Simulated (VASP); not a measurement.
Crystal: HCl.

```xyz
2
Lattice="0.0000 2.7450 2.7450 2.7450 0.0000 2.7450 2.7450 2.7450 0.0000" Properties=species:S:1:pos:R:3 pbc="T T T"
H     0.0000    0.0000    0.0000
Cl    2.7450    2.7450    2.7450
```

- Program: VASP 6.6.1
- Task: relaxation of cell and atoms
- Functional: r2SCAN
- Potentials or basis: VASP PAW PBE potentials, release 64 (H, Cl)
- Cutoff: 550 eV
- k mesh: 6 × 6 × 6
- Occupations: tetrahedron
- Spin: no spin polarisation

At the start: pressure -10.0 GPa; volume 20.68 Å³/atom.

Where does the relaxation end?

Over 8 steps the energy falls by 485.5 meV/atom and the volume is 11.66 Å³/atom (-43.6 %); space group Fm-3m (No. 225, to 0.1 Å) before and after.

Step by step:
```csv
step,energy change (eV),largest force (eV/Å),pressure (GPa),volume (Å³)
1,0.0000,0.0000,-10.00,41.37
2,-0.4678,0.0000,-10.32,34.11
3,-0.5520,0.0000,31.88,17.52
4,-0.8842,0.0000,-6.45,26.82
5,-0.9625,0.0000,3.54,22.17
6,-0.9699,0.0000,-0.59,23.56
7,-0.9712,0.0000,0.17,23.27
8,-0.9710,0.0000,0.02,23.33
```

Final structure:
```xyz
2
Lattice="0.0000 2.2679 2.2679 2.2679 0.0000 2.2679 2.2679 2.2679 0.0000" Properties=species:S:1:pos:R:3 pbc="T T T"
H     0.0000    0.0000    0.0000
Cl    2.2679    2.2679    2.2679
```

Caveat: the volume moved by over 15 % at a fixed basis, so the end points are rough; the PAW data sets were made with another functional, which shifts forces and pressure a little; tetrahedron occupations give inexact forces and stress in metals.

Time and hardware: the r2SCAN cell relaxation behind this (2 atoms in its input) took 5.3 min on one MPI rank of Intel Xeon (Emerald Rapids). The command was `mpirun -np 1 vasp_std > vasp.out`. The host was shared with other jobs, which can slow a run.
